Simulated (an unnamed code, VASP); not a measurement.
## Ti: VASP beside the unnamed code

```
Ti
1.0
     2.86469    0.00000    0.00000
    -1.43234    2.48089    0.00000
     0.00000    0.00000    4.54566
Ti
2
Direct
  0.33333 0.66667 0.25000
  0.66667 0.33333 0.75000
```

Alike in both runs: functional LDA; k mesh 15 × 15 × 8; occupations fermi-dirac, width 0.15 eV; no spin polarisation.

The unnamed code relaxed the structure, and its values are those at the end. VASP's run is a single point on that final structure, the one shown.

```csv
,VASP,unnamed code
version,VASP 6.6.1,unnamed code
potentials or method,"VASP PAW LDA potentials, release 64 (Ti_sv), cutoff 520 eV","scalar-relativistic, plane waves, PAW"
valence electrons in the cell,24,24
```

```csv
,VASP,unnamed code,unnamed code less VASP
gap on the k mesh at the Fermi level (eV),none,none,-
pressure (GPa),-0.3,0.0,+0.31
```

LDA's correlation is that of Perdew and Zunger in VASP and of Perdew and Wang (1992) in the unnamed code. A gap of «none» marks a metal or a gap that the smearing closes.

Time and hardware:

- unnamed code: 17 s of wall time on 4 threads of an Arm Neoverse V2, started by `dft run input.yaml --threads 4 --pin off --max-ram 10240MiB --backend cpu --events-out ev --progress --plain --runs-dir out`.

Each time is that of a single run on a host shared with other jobs, which can slow it. The unnamed code's time covers its whole relaxation, of 6 steps. The unnamed code was a development build. These times show the scale of the cost.
